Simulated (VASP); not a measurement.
Runs of VASP 6.6.1 on Pt. The structure is that of space group Im-3m (No. 229), or close to it. The cells are those of the table. This isn't the form of Pt at room conditions, which is fcc.

```tsv
cell	gap on the mesh (eV)	pressure (GPa)
a = 2.826 Å, angles 109.5°, 1 atom	none	-29.4
a = 2.745 Å, angles 110.7, 110.7, 107.0°, 1 atom	none	(b)
a = 2.675 Å, angles 109.9, 109.9, 108.6°, 1 atom	none	4.6
a = 2.799 Å, angles 108.7, 108.7, 111.1°, 1 atom	none	-25.7
a = 2.662 Å, angles 109.5°, 1 atom	none	9.6
a = 2.718 Å, angles 111.1, 111.1, 106.2°, 1 atom	none	(a)
a = 2.772 Å, angles 107.9, 107.9, 112.7°, 1 atom	none	-21.0
a = 2.730 Å, angles 109.1, 109.1, 110.3°, 1 atom	none	-12.0
```

Alike in all rows: task single point; level LDA; potentials or basis VASP PAW LDA potentials, release 64 (Pt); no spin polarisation; k mesh 22 × 22 × 22; cutoff (eV) 520; smearing gaussian 0.15 eV.

Problem. Estimate the missing entries.

Solution. (a) -8.3; (b) -15.3.

Caveats: spin-orbit coupling is left out, which moves the levels of the heavy elements; the cell stands under tension (at least some runs); the cell stands under pressure (at least some runs); the stress differs along the axes, from -10 to -5 GPa (at least some runs); the stress differs along the axes, from -25 to -19 GPa (at least some runs).

A k mesh can miss the band edges, and the runs leave out spin-orbit coupling on Pt.

A gap of «none» marks levels without a gap at the run's occupations.

Timing: 8 timed runs behind this (LDA single point) took 17 to 51 s of wall time each (median 45 s), on one MPI rank of Intel Xeon 6975P-C (Granite Rapids). Launch command: `mpirun -np 1 vasp_std > vasp.out`. The hosts were shared, so the times are rough.
